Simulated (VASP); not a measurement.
A run of VASP 6.6.1 is set up as follows.

File INCAR:

```
SYSTEM = NiO
PREC = Accurate
ENCUT = 520
EDIFF = 1E-6
ISMEAR = -1
SIGMA = 0.05
LREAL = .False.
LASPH = .True.
NELM = 150
ALGO = Normal
ISIF = 2
LWAVE = .False.
LCHARG = .False.
ISPIN = 2
MAGMOM = 2 0
LORBIT = 11
LMAXMIX = 4
GGA = PE
NBANDS = 19
```

File KPOINTS:

```
Automatic mesh
0
Gamma
  19 19 19
  0 0 0
```

The input POSCAR:

```
NiO
1.0
    0.0000000000      2.0950300000      2.0950300000
    2.0950300000      0.0000000000      2.0950300000
    2.0950300000      2.0950300000      0.0000000000
Ni O
1 1
Direct
    0.0000000000      0.0000000000      0.0000000000
    0.5000000000      0.5000000000      0.5000000000
```

Potentials or basis: VASP PAW PBE potentials, release 64 (Ni, O).

Run with:

```console
$ cat potpaw_PBE.64/Ni/POTCAR potpaw_PBE.64/O/POTCAR > POTCAR
$ mpirun -np 1 vasp_std > vasp.out
```

(1) Predict the net moment.

(2) Estimate the site moments.

Answers

(1) 1.72 μB per cell.

(2) Ni +1.42; O +0.26 μB.

Caveat: a cell with one magnetic atom can't hold antiferromagnetic order, which such compounds often take.

Run time: the PBE single point behind this (2 atoms in its input) took 96 s on one MPI rank of Intel Xeon Platinum 8488C (Sapphire Rapids). The host was shared with other jobs, which can slow a run.
